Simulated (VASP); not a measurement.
# Co2W (P-62m) in VASP: a series of runs, part 2 of 2

VASP 6.6.1. The steps go on from the part before.

**3. Relaxation of cell and atoms, PBE, collinear spin, ferromagnetic start**

This run uses another cell than the first one, of 12.75 Å³/atom.

INCAR reads:

```
SYSTEM = Co2W
ALGO = Normal
EDIFF = 1E-7
EDIFFG = -0.04
ENCUT = 600
GGA = PE
IBRION = 2
ISIF = 3
ISMEAR = 0
ISPIN = 2
LASPH = .TRUE.
LCHARG = .FALSE.
LMAXMIX = 4
LORBIT = 11
LREAL = .FALSE.
LWAVE = .FALSE.
MAGMOM = 3 3 3 3 0 0
NELM = 150
NSW = 90
PREC = Accurate
SIGMA = 0.1
```

KPOINTS reads:

```
k-points
0
G
  6 6 4
  0 0 0
```

POSCAR reads:

```
Co2W
1.0
    4.5403329000      0.0000000000      0.0000000000
   -2.2701664500      3.9320436300      0.0000000000
    0.0000000000      0.0000000000      4.2854382400
Co W
4 2
Direct
    0.0000000000      0.0000000000      0.0000000000
    0.0000000000      0.3333333300      0.5000000000
    0.6666666700      0.6666666700      0.5000000000
    0.3333333300      0.0000000000      0.5000000000
    0.6666666700      0.3333333300      0.0000000000
    0.3333333300      0.6666666700      0.0000000000
```

Potentials or basis: VASP PAW PBE potentials, release 64 (Co, W_sv).

Started as:

```sh
> cat potpaw_PBE.64/Co/POTCAR potpaw_PBE.64/W_sv/POTCAR > POTCAR
> mpirun -np 1 vasp_std > vasp.out
```

OUTCAR:

```text
SYSTEM = Co2W
   EDIFF = 1E-7
   EDIFFG = -0.04
   ENCUT = 600
   GGA = PE
   IBRION = 2
   ISIF = 3
   ISMEAR = 0
   ISPIN = 2
   LASPH = .TRUE.
   LORBIT = 11
   LREAL = .FALSE.
   NELM = 150
   NSW = 90
   PREC = Accurate

 ion  position               nearest neighbor table
   1  0.000  0.000  0.000-   5 2.62   6 2.62   6 2.62   5 2.62   5 2.62   6 2.62   2 2.62   3 2.62
                             2 2.62   3 2.62   4 2.62   4 2.62
   2  0.000  0.333  0.500-   3 2.62   4 2.62   4 2.62   3 2.62   3 2.62   4 2.62   1 2.62   1 2.62
                             5 2.62   5 2.62   6 2.62   6 2.62
   3  0.667  0.667  0.500-   2 2.62   4 2.62   4 2.62   4 2.62   2 2.62   2 2.62   1 2.62   1 2.62
                             5 2.62   5 2.62   6 2.62   6 2.62
   4  0.333  0.000  0.500-   2 2.62   3 2.62   2 2.62   3 2.62   2 2.62   3 2.62   6 2.62   6 2.62
                             1 2.62   1 2.62   5 2.62   5 2.62
   5  0.667  0.333  0.000-   6 2.62   1 2.62   6 2.62   1 2.62   1 2.62   6 2.62   2 2.62   2 2.62
                             4 2.62   4 2.62   3 2.62   3 2.62
   6  0.333  0.667  0.000-   5 2.62   1 2.62   5 2.62   1 2.62   1 2.62   5 2.62   4 2.62   4 2.62
                             2 2.62   2 2.62   3 2.62   3 2.62

  LATTYP: Found a hexagonal cell.
 ALAT       =     4.5403329000
 C/A-ratio  =     0.9438599183

  Lattice vectors:

 A1 = (   4.5403329000,   0.0000000000,   0.0000000000)
 A2 = (  -2.2701664500,   3.9320436300,   0.0000000000)
 A3 = (   0.0000000000,   0.0000000000,   4.2854382400)

Analysis of symmetry for initial positions (statically):
=====================================================================
[... 479 lines left out ...]
  ext. energy  EPLUGINS =         0.00000000
  ---------------------------------------------------
  free energy    TOTEN  =       -53.17967300 eV

  energy without entropy =      -53.14981717  energy(sigma->0) =      -53.16474509

 E-fermi :  10.7416     XC(G=0): -13.5564

 val. band max:       10.7109678934   @ k =   0.3333   0.3333   0.5000
 cond. band min:      10.7464784349   @ k =   0.3333   0.1667   0.0000
 fundamental gap:      0.0355105415
 Fermi energy:        10.7416314523

 spin component 1

 k-point     1 :       0.0000    0.0000    0.0000
  band No.  band energies     occupation
      1     -63.1800      1.00000
      2     -63.0353      1.00000
      3     -27.7917      1.00000
      4     -27.7917      1.00000
      5     -27.4895      1.00000
      6     -27.2782      1.00000
[... 976 lines left out ...]
     43      13.3845      0.00000
     44      15.5172      0.00000
 Fermi energy:        10.7416314523

 spin component 2

 k-point     1 :       0.0000    0.0000    0.0000
  band No.  band energies     occupation
      1     -63.1800      1.00000
      2     -63.0353      1.00000
      3     -27.7918      1.00000
      4     -27.7918      1.00000
      5     -27.4896      1.00000
      6     -27.2782      1.00000
[... 1009 lines left out ...]
  FREE ENERGIE OF THE ION-ELECTRON SYSTEM (eV)
  ---------------------------------------------------
  free  energy   TOTEN  =       -53.1796730026 eV

  energy  without entropy=      -53.1498171687  energy(sigma->0) =      -53.16474509

 reached required accuracy - stopping structural energy minimisation

 total charge

# of ion       s       p       d       tot
------------------------------------------
    1        0.496   0.556   7.334   8.387
    2        0.477   0.521   7.320   8.319
    3        0.477   0.521   7.320   8.319
    4        0.477   0.521   7.320   8.319
    5        2.444   6.323   3.403  12.170
    6        2.444   6.323   3.403  12.170
--------------------------------------------------
tot          6.817  14.765  36.100  57.682

 magnetization (x)

# of ion       s       p       d       tot
------------------------------------------
    1       -0.000  -0.000  -0.000  -0.000
    2       -0.000  -0.000   0.000   0.000
    3       -0.000  -0.000   0.000   0.000
    4       -0.000  -0.000   0.000   0.000
    5       -0.000  -0.000  -0.000  -0.000
    6       -0.000  -0.000  -0.000  -0.000
--------------------------------------------------
tot         -0.000  -0.000   0.001   0.000
```

It took 11 min on 1 thread of Intel Xeon 6975P-C (Granite Rapids), shared host; peak memory 0.34 GiB.

What came out:

```
Free energy                                           : -53.1797 eV
Relaxed volume                                        : 12.37 Å³/atom
Relaxed cell                                          : a = 4.561 Å, b = 4.561 Å, c = 4.122 Å, α = 90.00°, β = 90.00°, γ = 120.00°
Space group after relaxing (to 0.1 Å)                 : P-62m (No. 189)
Energy gained by relaxing                             : 22.2 meV/atom
Ionic steps                                           : 8
Pressure after relaxing                               : 0.1 GPa
Largest force after relaxing                          : 0.021 eV/Å
Band gap on the k mesh                                : zero (filled and empty bands overlap)
Net moment                                            : 0.00 μB per cell
Valence electrons inside the program's atomic spheres : Co 8.39, 8.32 (each value once); W 12.17
```

Forces on the atoms (eV/Å):
```
Co   0.000  0.000  0.000
Co   0.011 -0.018  0.000
Co   0.011  0.018  0.000
Co  -0.021  0.000  0.000
W    0.000  0.000  0.000
W    0.000  0.000  0.000
```

Step by step:
| step | energy change (eV) | largest force (eV/Å) | pressure (GPa) | volume (Å³) |
| --- | --- | --- | --- | --- |
| 1 | 0.0000 | 0.0596 | -6.92 | 76.51 |
| 2 | 0.0472 | 0.2699 | 15.60 | 70.52 |
| 3 | -0.1069 | 0.1417 | 2.23 | 73.70 |
| 4 | -0.1303 | 0.0722 | -0.77 | 74.54 |
| 5 | -0.1319 | 0.0847 | -0.20 | 74.36 |
| 6 | -0.1327 | 0.0625 | 0.17 | 74.25 |
| 7 | -0.1330 | 0.0438 | 0.45 | 74.16 |
| 8 | -0.1334 | 0.0211 | 0.09 | 74.24 |

Final structure:
```cif
data_structure
_symmetry_space_group_name_H-M 'P 1'
_symmetry_Int_Tables_number 1
_cell_length_a 4.5606
_cell_length_b 4.5606
_cell_length_c 4.1218
_cell_angle_alpha 90.000
_cell_angle_beta 90.000
_cell_angle_gamma 120.000
_cell_volume 74.24
loop_
_atom_site_label
_atom_site_type_symbol
_atom_site_fract_x
_atom_site_fract_y
_atom_site_fract_z
_atom_site_occupancy
Co1 Co 0.00000 0.00000 0.00000 1
Co2 Co 0.00000 0.32984 0.50000 1
Co3 Co 0.67016 0.67016 0.50000 1
Co4 Co 0.32984 0.00000 0.50000 1
W1 W 0.66667 0.33333 0.00000 1
W2 W 0.33333 0.66667 0.00000 1
```

Caveat: the k points lie up to 0.38 Å⁻¹ apart in the final cell, too coarse for converged energies and pressures of a metal; the moments typed at the start vanished in this run; spin-orbit coupling is left out, which moves the levels of the heavy elements.

**4. Single point, PBE**

INCAR reads:

```
SYSTEM = Co2W
ALGO = Normal
EDIFF = 1E-6
ENCUT = 600
GGA = PE
GGA_COMPAT = .FALSE.
ISIF = 2
ISMEAR = 0
LASPH = .TRUE.
LCHARG = .FALSE.
LREAL = .FALSE.
LWAVE = .FALSE.
NBANDS = 41
NELM = 120
PREC = Accurate
SIGMA = 0.1
```

KPOINTS reads:

```
k-points
0
G
  12 12 10
  0 0 0
```

POSCAR reads:

```
Co2W
1.0
    4.5594407922      0.0000000000      0.0000000000
   -2.2797203961      3.9485915531      0.0000000000
    0.0000000000      0.0000000000      4.1251684177
Co W
4 2
Direct
    0.0000000000      0.0000000000      0.0000000000
    0.0000000000      0.3292667864      0.5000000000
    0.6707332136      0.6707332136      0.5000000000
    0.3292667864      0.0000000000      0.5000000000
    0.6666666667      0.3333333333      0.0000000000
    0.3333333333      0.6666666667      0.0000000000
```

Potentials or basis: VASP PAW PBE potentials, release 64 (Co, W_sv).

Started as:

```sh
> cat potpaw_PBE.64/Co/POTCAR potpaw_PBE.64/W_sv/POTCAR > POTCAR
> mpirun -np 1 vasp_std > vasp.out
```

OUTCAR:

```text
SYSTEM = Co2W
   EDIFF = 1E-6
   ENCUT = 600
   GGA = PE
   ISIF = 2
   ISMEAR = 0
   LASPH = .TRUE.
   LREAL = .FALSE.
   NELM = 120
   PREC = Accurate

 ion  position               nearest neighbor table
   1  0.000  0.000  0.000-   4 2.55   4 2.55   2 2.55   2 2.55   3 2.55   3 2.55   6 2.63   5 2.63
                             5 2.63   6 2.63   5 2.63   6 2.63
   2  0.000  0.329  0.500-   1 2.55   1 2.55   5 2.57   5 2.57   6 2.57   6 2.57   4 2.60   3 2.60
                             4 2.65   3 2.65   3 2.65   4 2.65
   3  0.671  0.671  0.500-   1 2.55   1 2.55   6 2.57   6 2.57   5 2.57   5 2.57   4 2.60   2 2.60
                             4 2.65   2 2.65   2 2.65   4 2.65
   4  0.329  0.000  0.500-   1 2.55   1 2.55   6 2.57   6 2.57   5 2.57   5 2.57   2 2.60   3 2.60
                             2 2.65   3 2.65   2 2.65   3 2.65
   5  0.667  0.333  0.000-   2 2.57   2 2.57   4 2.57   4 2.57   3 2.57   3 2.57   6 2.63   1 2.63
                             6 2.63   1 2.63   1 2.63   6 2.63
   6  0.333  0.667  0.000-   4 2.57   4 2.57   2 2.57   2 2.57   3 2.57   3 2.57   5 2.63   1 2.63
                             5 2.63   1 2.63   1 2.63   5 2.63

  LATTYP: Found a hexagonal cell.
 ALAT       =     4.5594407922
 C/A-ratio  =     0.9047531497

  Lattice vectors:

 A1 = (   4.5594407922,   0.0000000000,   0.0000000000)
 A2 = (  -2.2797203961,   3.9485915531,   0.0000000000)
 A3 = (   0.0000000000,   0.0000000000,   4.1251684177)

Analysis of symmetry for initial positions (statically):
=====================================================================
 Subroutine PRICEL returns:
 Original cell was already a primitive cell.

 Routine SETGRP: Setting up the symmetry group for a
 hexagonal supercell.

 Subroutine GETGRP returns: Found 12 space group operations
 (whereof 12 operations were pure point group operations)
 out of a pool of 24 trial point group operations.

The static configuration has the point symmetry D_3h.

Analysis of symmetry for dynamics (positions and initial velocities):
=====================================================================
[... 136 lines left out ...]
   IMIX   =      4    mixing-type and parameters
     AMIX     =   0.40;   BMIX     =  1.00
     AMIX_MAG =   1.60;   BMIX_MAG =  1.00
  volume/ion in A,a.u.               =      12.38        83.53
  Fermi-wavevector in a.u.,A,eV,Ry     =   1.557888  2.943982 33.021559  2.427016
  Thomas-Fermi vector in A             =   2.661473
   LORBIT       =      0    0 simple, 1 ext, 2 COOP (PROOUT), +10 PAW based schemes
   GGA     = PE    functional components
   LHFCALC =     F    Hartree Fock is set to
   AEXX    =    0.0000 exact exchange contribution
   IVDW    =     0    specifies the selected vdW correction
   LEPSILON=     F    determine dielectric tensor
   LRPA    =     F    only Hartree local field effects (RPA)
 non-spin polarized calculation
 Gauss-broadening in eV      SIGMA  =   0.10
  energy-cutoff  :      600.00
  volume of cell :       74.27
 maximum number of plane-waves:      2502
   NGX = 19   NGY = 19   NGZ = 17

 number of electron      64.0000009 magnetization

 Free energy of the ion-electron system (eV)
  ---------------------------------------------------
  ext. energy  EPLUGINS =         0.00000000
  ---------------------------------------------------
  free energy    TOTEN  =       -53.17400680 eV

  energy without entropy =      -53.14017810  energy(sigma->0) =      -53.15709245

 E-fermi :  10.6955     XC(G=0): -13.5557

 val. band max:       10.6934347131   @ k =   0.3333   0.3333   0.5000
 cond. band min:      10.6965471212   @ k =   0.2500   0.2500   0.2000
 fundamental gap:      0.0031124080
 Fermi energy:        10.6955311147

 k-point     1 :       0.0000    0.0000    0.0000
  band No.  band energies     occupation
      1     -63.1887      2.00000
      2     -63.0436      2.00000
      3     -27.8003      2.00000
      4     -27.8003      2.00000
      5     -27.4966      2.00000
      6     -27.2846      2.00000
[... 1045 lines left out ...]
     40      14.8116      0.00000
     41      15.1092      0.00000

 [... further k-points ...]
[... 5 lines left out ...]
  --------------------------------------------------------------------------------------
  -------------------------------------------------------------------------------------
  Total        0.0875252      0.0875252     -0.1155126      0.0000000     -0.0000000      0.0000000
  in kB        1.8882006      1.8882006     -2.4919800      0.0000000     -0.0000000      0.0000000
  external PRESSURE =       0.4281404 kB  Pullay stress =       0.0000000 kB

 VOLUME and BASIS-vectors are now :
 -----------------------------------------------------------------------------
  energy-cutoff  :      600.00
  volume of cell :       74.27
      direct lattice vectors                 reciprocal lattice vectors
     4.559440792  0.000000000  0.000000000     0.219325142  0.126627430  0.000000000
    -2.279720396  3.948591553  0.000000000     0.000000000  0.253254860  0.000000000
     0.000000000  0.000000000  4.125168418     0.000000000  0.000000000  0.242414345

 POSITION                                       TOTAL-FORCE (eV/Angst)
 -----------------------------------------------------------------------------------
      0.00000      0.00000      0.00000        -0.000000      0.000000      0.000000
     -0.75064      1.30014      2.06258         0.002598     -0.004500      0.000000
      1.52908      2.64845      2.06258         0.002598      0.004500     -0.000000
      1.50127      0.00000      2.06258        -0.005196      0.000000      0.000000
      2.27972      1.31620      0.00000        -0.000000      0.000000      0.000000
     -0.00000      2.63239      0.00000        -0.000000      0.000000      0.000000
 -----------------------------------------------------------------------------------
    total drift:                                0.000000      0.000000      0.000000

  FREE ENERGIE OF THE ION-ELECTRON SYSTEM (eV)
  ---------------------------------------------------
  free  energy   TOTEN  =       -53.1740067953 eV

  energy  without entropy=      -53.1401781003  energy(sigma->0) =      -53.15709245
```

OSZICAR:

```text
N       E                     dE             d eps       ncg     rms          rms(c)
DAV:   1     0.696116636861E+03    0.69612E+03   -0.33838E+04  9460   0.222E+03
DAV:   2     0.207978343086E+01   -0.69404E+03   -0.66970E+03  9358   0.549E+02
DAV:   3    -0.565437423137E+02   -0.58624E+02   -0.51236E+02 10198   0.174E+02
DAV:   4    -0.606338076703E+02   -0.40901E+01   -0.39268E+01 13315   0.405E+01
DAV:   5    -0.607330658776E+02   -0.99258E-01   -0.98904E-01 12614   0.633E+00    0.404E+01
DAV:   6    -0.847930425795E+02   -0.24060E+02   -0.13717E+02 11544   0.147E+02    0.483E+01
DAV:   7    -0.530951468624E+02    0.31698E+02   -0.67717E+01 12209   0.997E+01    0.130E+01
DAV:   8    -0.544971137773E+02   -0.14020E+01   -0.73640E+00 13317   0.306E+01    0.164E+01
DAV:   9    -0.536031394111E+02    0.89397E+00   -0.41060E+00 13064   0.263E+01    0.792E+00
DAV:  10    -0.531897276630E+02    0.41341E+00   -0.72475E-01 13439   0.139E+01    0.175E+00
DAV:  11    -0.531833196465E+02    0.64080E-02   -0.66973E-02  9752   0.201E+00    0.134E+00
DAV:  12    -0.531746498583E+02    0.86698E-02   -0.30657E-02 12248   0.109E+00    0.772E-01
DAV:  13    -0.531740370350E+02    0.61282E-03   -0.34495E-03 11610   0.545E-01    0.288E-01
DAV:  14    -0.531740081250E+02    0.28910E-04   -0.58181E-04 14248   0.272E-01    0.758E-02
DAV:  15    -0.531740112430E+02   -0.31180E-05   -0.35139E-05 11241   0.688E-02    0.443E-02
DAV:  16    -0.531740087323E+02    0.25107E-05   -0.41391E-06  9663   0.314E-02    0.174E-02
DAV:  17    -0.531740072614E+02    0.14708E-05   -0.11580E-06  5036   0.142E-02    0.621E-03
DAV:  18    -0.531740067953E+02    0.46610E-06   -0.40720E-07  4963   0.432E-03
   1 F= -.53174007E+02 E0= -.53157092E+02  d E =-.338287E-01
```

stdout:

```text
POSCAR found type information on POSCAR CoW
 POSCAR found :  2 types and       6 ions
 scaLAPACK will be used
 LDA part: xc-table for (Slater+PW92), standard interpolation
 POSCAR, INCAR and KPOINTS ok, starting setup
 FFT: planning ... GRIDC
 FFT: planning ... GRID_SOFT
 FFT: planning ... GRID
 WAVECAR not read
 entering main loop
```

Wall time 6.7 min (1 thread of Oxide Virtual Turin-like, shared host); peak memory 0.43 GiB.

What came out:

```
Free energy            : -53.1740 eV
Pressure               : 0.0 GPa
Largest force          : 0.005 eV/Å
Band gap on the k mesh : zero (bands 32 and 33 overlap by 0.62 eV)
```

Forces in eV/Å, atoms in the order of the input:
```
Co   0.000  0.000  0.000
Co   0.003 -0.004  0.000
Co   0.003  0.004  0.000
Co  -0.005  0.000  0.000
W    0.000  0.000  0.000
W    0.000  0.000  0.000
```

Stress tensor (GPa, compression positive):
```
 0.19  0.00  0.00
 0.00  0.19  0.00
 0.00  0.00 -0.25
```

Caveat: spin-orbit coupling is left out, which moves the levels of the heavy elements; the run has no spin polarisation. Spin polarisation is off, so any magnetic state and its effect on volume and gap are missing.

The gap in the log of VASP goes by the Fermi energy; the results here count the filled bands.